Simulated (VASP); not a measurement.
# TiO2 (I4_1/amd) in VASP: a series of runs, part 2 of 2

VASP 6.6.1. The steps go on from the part before.

## Step 3: Single point, LDA (12.04 Å³/atom)

This run uses another cell than the first one, of 12.04 Å³/atom.

Input file INCAR:

```
ALGO = Normal
EDIFF = 1E-6
ENCUT = 520
GGA = CA
ISIF = 2
ISMEAR = -1
LASPH = True
LCHARG = False
LREAL = False
LWAVE = False
NBANDS = 33
NELM = 100
PREC = Accurate
SIGMA = 0.08
```

Input file KPOINTS:

```
k-points
0
Gamma
  13 13 13
```

Input file POSCAR:

```
TiO2
1.0
   -1.9296172664      1.9296172664      4.8502981963
    1.9296172664     -1.9296172664      4.8502981963
    1.9296172664      1.9296172664     -4.8502981963
Ti O
2 4
Direct
    0.0000000000      0.0000000000      0.0000000000
    0.7500000000      0.2500000000      0.5000000000
    0.2066000000      0.2066000000      0.0000000000
    0.9566000000      0.4566000000      0.5000000000
    0.5434000000      0.0434000000      0.5000000000
    0.7934000000      0.7934000000      0.0000000000
```

Potentials or basis: VASP PAW LDA potentials, release 64 (Ti_sv, O).

Launch:

```bash
$ cat potpaw_LDA.64/Ti_sv/POTCAR potpaw_LDA.64/O/POTCAR > POTCAR
$ mpirun -np 1 vasp_std > vasp.out
```

OUTCAR:

```text
EDIFF = 1E-6
   ENCUT = 520
   GGA = CA
   ISIF = 2
   ISMEAR = -1
   LASPH = True
   LREAL = False
   NELM = 100
   PREC = Accurate

 ion  position               nearest neighbor table
   1  0.000  0.000  0.000-   5 1.98   4 1.98   5 1.98   4 1.98   3 2.00   6 2.00
   2  0.750  0.250  0.500-   6 1.98   3 1.98   6 1.98   3 1.98   4 2.00   5 2.00
   3  0.207  0.207  0.000-   2 1.98   2 1.98   1 2.00
   4  0.957  0.457  0.500-   1 1.98   1 1.98   2 2.00
   5  0.543  0.043  0.500-   1 1.98   1 1.98   2 2.00
   6  0.793  0.793  0.000-   2 1.98   2 1.98   1 2.00

[... 1072 lines left out ...]
  -------------------------------------------------------------------------------------
  Total       -7.4368140     -7.4368140     -6.5292638      0.0000000      0.0000000      0.0000000
  in kB     -164.9402763   -164.9402763   -144.8118207      0.0000000      0.0000000      0.0000000
  external PRESSURE =    -158.2307911 kB  Pullay stress =       0.0000000 kB

 VOLUME and BASIS-vectors are now :
 -----------------------------------------------------------------------------
  energy-cutoff  :      520.00
  volume of cell :       72.24
      direct lattice vectors                 reciprocal lattice vectors
    -1.929617266  1.929617266  4.850298196     0.000000000  0.259118743  0.103086445
     1.929617266 -1.929617266  4.850298196     0.259118743  0.000000000  0.103086445
     1.929617266  1.929617266 -4.850298196     0.259118743  0.259118743  0.000000000

 POSITION                                       TOTAL-FORCE (eV/Angst)
 -----------------------------------------------------------------------------------
      0.00000      0.00000      0.00000        -0.000000     -0.000000     -0.000000
      0.00000      1.92962      2.42515        -0.000000     -0.000000     -0.000000
      0.00000      0.00000      2.00414        -0.000000      0.000000     -0.217232
      0.00000      1.92962      4.42929         0.000000     -0.000000     -0.217232
      0.00000      1.92962      0.42101         0.000000     -0.000000      0.217232
      0.00000      0.00000      7.69645        -0.000000      0.000000      0.217232
 -----------------------------------------------------------------------------------
    total drift:                               -0.000000     -0.000000     -0.000000

  FREE ENERGIE OF THE ION-ELECTRON SYSTEM (eV)
  ---------------------------------------------------
  free  energy   TOTEN  =       -58.5421413619 eV

  energy  without entropy=      -58.5421408350  energy(sigma->0) =      -58.54214110
```

Wall time 7 min (1 thread of Intel Xeon 6975P-C (Granite Rapids), shared host); peak memory 0.48 GiB.

What came out:

```
Free energy            : -58.5421 eV
Pressure               : -15.8 GPa
Largest force          : 0.217 eV/Å
Band gap on the k mesh : 1.92 eV (least direct gap 2.22 eV)
```

Forces in eV/Å, atoms in the order of the input:
```
Ti   0.000  0.000  0.000
Ti   0.000  0.000  0.000
O    0.000  0.000 -0.217
O    0.000  0.000 -0.217
O    0.000  0.000  0.217
O    0.000  0.000  0.217
```

Levels at points of the mesh, in eV from the valence-band top:
```csv
k point,band 22,band 23,band 24,band 25,band 26,band 27
"(0.00, 0.00, 0.00)",-0.73,-0.39,-0.39,1.92,2.61,3.71
```

Caveat: the cell stands under tension. A k mesh can miss the band edges.

## Step 4: Single point, LDA (equal xx and yy strain of -3 %)

Input file INCAR:

```
SYSTEM = TiO2
PREC     = Accurate       ! precision mode
ENCUT    = 520            ! plane-wave cutoff, eV
EDIFF    = 1E-7           ! SCF threshold, eV
ISMEAR   = -1             ! smearing method
SIGMA    = 0.08           ! smearing width, eV
LREAL    = .False.        ! projectors in reciprocal space
LASPH    = .True.         ! aspherical terms in the spheres
NELM     = 100            ! most SCF steps
ALGO     = Normal         ! electronic algorithm
ISIF     = 2              ! what is computed and relaxed
LWAVE    = .False.        ! write WAVECAR
LCHARG   = .True.         ! write CHGCAR
LELF     = .True.         ! ELF
LVHAR    = .True.       
NBANDS   = 33             ! bands
```

Input file KPOINTS:

```
Automatic mesh
0
Gamma
  13 13 13
  0 0 0
```

Changes to POSCAR since step 3:

```diff
@@ -2,5 +2,5 @@
 1.0
-   -1.9296172664      1.9296172664      4.8502981963
-    1.9296172664     -1.9296172664      4.8502981963
-    1.9296172664      1.9296172664     -4.8502981963
+   -1.8357250000      1.8357250000      4.7570000000
+    1.8357250000     -1.8357250000      4.7570000000
+    1.8357250000      1.8357250000     -4.7570000000
 Ti O
```

Launch:

```bash
$ cat potpaw_LDA.64/Ti_sv/POTCAR potpaw_LDA.64/O/POTCAR > POTCAR
$ mpirun -np 1 vasp_std > vasp.out
```

It took 7.2 min on 1 thread of Intel Xeon 8481C, shared host; peak memory 0.44 GiB.

It converged, with:

```
Free energy            : -58.7473 eV
Pressure               : 9.9 GPa
Largest force          : 0.063 eV/Å
Band gap on the k mesh : 2.21 eV (least direct gap 2.54 eV)
```

Forces in eV/Å, atoms in the order of the input:
```
Ti   0.000  0.000  0.000
Ti   0.000  0.000  0.000
O    0.000  0.000  0.063
O    0.000  0.000  0.063
O    0.000  0.000 -0.063
O    0.000  0.000 -0.063
```

Stress tensor (GPa, compression positive):
```
11.34  0.00  0.00
 0.00 11.34  0.00
 0.00  0.00  6.94
```

Levels at points of the mesh, in eV from the valence-band top:
```csv
k point,band 20,band 21,band 22,band 23,band 24,band 25,band 26,band 27,band 28,band 29
"(0.00, 0.00, 0.00)",-0.84,-0.78,-0.78,-0.51,-0.51,2.21,3.00,4.42,4.42,4.43
```

Caveat: the cell differs from its parent crystal (equal xx and yy strain of -3 %); the cell stands under pressure. A k mesh can miss the band edges.

## Step 5: Single point, LDA (equal xx and yy strain of -1 %)

Input file INCAR:

```
  PREC = Accurate
  ENCUT = 520
  EDIFF = 1E-6
  ISMEAR = -1
  SIGMA = 0.08
  LREAL = F
  LASPH = T
  NELM = 80
  ALGO = Normal
  ISIF = 2
  LWAVE = F
  LCHARG = F
  NBANDS = 33
```

Input file KPOINTS:

```
regular mesh
0
Gamma
  13 13 13
```

Changes to POSCAR since step 4:

```diff
@@ -2,5 +2,5 @@
 1.0
-   -1.8357250000      1.8357250000      4.7570000000
-    1.8357250000     -1.8357250000      4.7570000000
-    1.8357250000      1.8357250000     -4.7570000000
+   -1.8735750000      1.8735750000      4.7570000000
+    1.8735750000     -1.8735750000      4.7570000000
+    1.8735750000      1.8735750000     -4.7570000000
 Ti O
```

Launch:

```bash
$ cat potpaw_LDA.64/Ti_sv/POTCAR potpaw_LDA.64/O/POTCAR > POTCAR
$ mpirun -np 1 vasp_std > vasp.out
```

Run time: 7.8 min. Hardware: 1 thread of Intel Xeon 8481C, shared host; peak memory 0.45 GiB.

Results (log left out):

| Item | Value |
| --- | --- |
| Free energy | -58.8341 eV |
| Pressure | -0.4 GPa |
| Largest force | 0.133 eV/Å |
| Band gap on the k mesh | 2.10 eV (least direct gap 2.41 eV) |

Forces on the atoms (eV/Å):
```
Ti   0.000  0.000  0.000
Ti   0.000  0.000  0.000
O    0.000  0.000  0.133
O    0.000  0.000  0.133
O    0.000  0.000 -0.133
O    0.000  0.000 -0.133
```

Stress tensor (GPa, compression positive):
```
-0.87  0.00  0.00
 0.00 -0.87  0.00
 0.00  0.00  0.50
```

Levels at points of the mesh, in eV from the valence-band top:
```
           k point  band 22  band 23  band 24  band 25  band 26  band 27
(0.00, 0.00, 0.00)    -0.74    -0.46    -0.46     2.10     2.88     4.15
```

Caveat: the cell differs from its parent crystal (equal xx and yy strain of -1 %). A k mesh can miss the band edges.

## Step 6: The runs side by side

```tsv
cell	gap on the mesh (eV)	pressure (GPa)	largest force (eV/Å)
a = 5.494 Å, angles 139.4, 139.4, 58.7°, 6 atoms	2.00	-8.9	0.01
a = 5.565 Å, angles 139.4, 139.4, 58.7°, 6 atoms	1.92	-15.8	0.22
a = 5.419 Å, angles 140.4, 140.4, 57.2°, 6 atoms	2.21	9.9	0.06
a = 5.445 Å, angles 139.7, 139.7, 58.2°, 6 atoms	2.10	-0.4	0.13
```

Alike in all rows: task single point; level LDA; potentials or basis VASP PAW LDA potentials, release 64 (Ti_sv, O); no spin polarisation; k mesh 13 × 13 × 13; cutoff (eV) 520; smearing fermi-dirac 0.08 eV.

Caveats: the cell stands under tension (at least some runs); the cell stands under pressure (at least some runs).

Total energies depend on the potentials used, so only differences within one code and one set of settings carry meaning.
